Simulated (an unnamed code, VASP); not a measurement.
## Two plane-wave programs on Sb

```
CELL_PARAMETERS angstrom
2.14560 1.23876 3.65874
-2.14560 1.23876 3.65874
0.00000 -2.47753 3.65874
ATOMIC_POSITIONS crystal
Sb 0.23594 0.23594 0.23594
Sb 0.76406 0.76406 0.76406
```

Alike in both runs: task single point; functional LDA; k mesh 9 × 9 × 9; no spin polarisation.

|  | VASP | unnamed code |
| --- | --- | --- |
| version | VASP 6.6.1 | unnamed code |
| potentials or method | VASP PAW LDA potentials, release 64 (Sb), cutoff 520 eV | plane waves (420 eV) with PAW, scalar-relativistic |
| occupations | methfessel-paxton of order 1, width 0.01 eV | cold, width 0.01 eV |
| valence electrons in the cell | 10 | 30 |

|  | VASP | unnamed code | unnamed code less VASP |
| --- | --- | --- | --- |
| pressure (GPa) | 0.4 | 0.1 | -0.31 |
| traceless stress, the component that is largest in VASP (GPa) | -0.11 | -0.05 | +0.062 |

LDA's correlation is that of Perdew and Zunger in VASP and of Perdew and Wang (1992) in the unnamed code. VASP's potentials hold 10 valence electrons a cell and the unnamed code's 30, so a difference there can come from the potentials and not from the codes.

Neither program's run includes spin-orbit coupling.

How long it took:

- unnamed code: 4.5 s of wall time on 2 threads of an Intel Xeon Platinum 8259CL (Skylake/Cascade Lake), started by `dft run input.yaml --threads 2 --pin off --max-ram 5120MiB --backend cpu --events-out ev --progress --plain --runs-dir out`.

Each run was timed once on a host shared with other jobs, which can slow it. A time includes anything else that the run computed. The unnamed code was a development build. These times show the scale of the cost.
